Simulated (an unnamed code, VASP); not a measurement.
**MgO in VASP and in the unnamed code**

```
Mg O
1.0
     3.08300    0.00000    0.00000
    -1.54150    2.66996    0.00000
     0.00000    0.00000   28.00000
Mg O
1 1
Direct
  0.33333 0.66667 0.50766
  0.66667 0.33333 0.49234
```

Alike in both runs: task single point; functional LDA; k mesh 9 × 9 × 1; occupations gaussian, width 0.02 eV; no spin polarisation.

|  | VASP | unnamed code |
| --- | --- | --- |
| version | VASP 6.6.1 | unnamed code |
| potentials or method | VASP PAW LDA potentials, release 64 (Mg, O), cutoff 520 eV | scalar-relativistic, plane waves, PAW |
| valence electrons in the cell | 8 | 16 |

```tsv
	VASP	unnamed code	unnamed code less VASP
gap on the k mesh at the Fermi level (eV)	2.13	2.16	+0.026
least direct gap on the mesh (eV)	2.13	2.16	+0.026
rms of the force components (eV/Å)	1.002	0.999	-0.0037
```

LDA's correlation is that of Perdew and Zunger in VASP and of Perdew and Wang (1992) in the unnamed code. Atom by atom the forces differ by 0.004 eV/Å (rms over components). VASP's potentials hold 8 valence electrons a cell and the unnamed code's 16, so a difference there can come from the potentials and not from the codes.

Time and hardware:

- unnamed code: 0.64 s of wall time on 4 threads of an Intel Xeon 6975P-C (Granite Rapids), started by `dft run input.yaml --threads 4 --pin off --max-ram 12288MiB --backend cpu --events-out ev --progress --plain --runs-dir out`.

Each time is that of a single run on a shared host, so it is rough. A run may also have computed things that aren't shown. The unnamed code was a development build. These times show the scale of the cost.
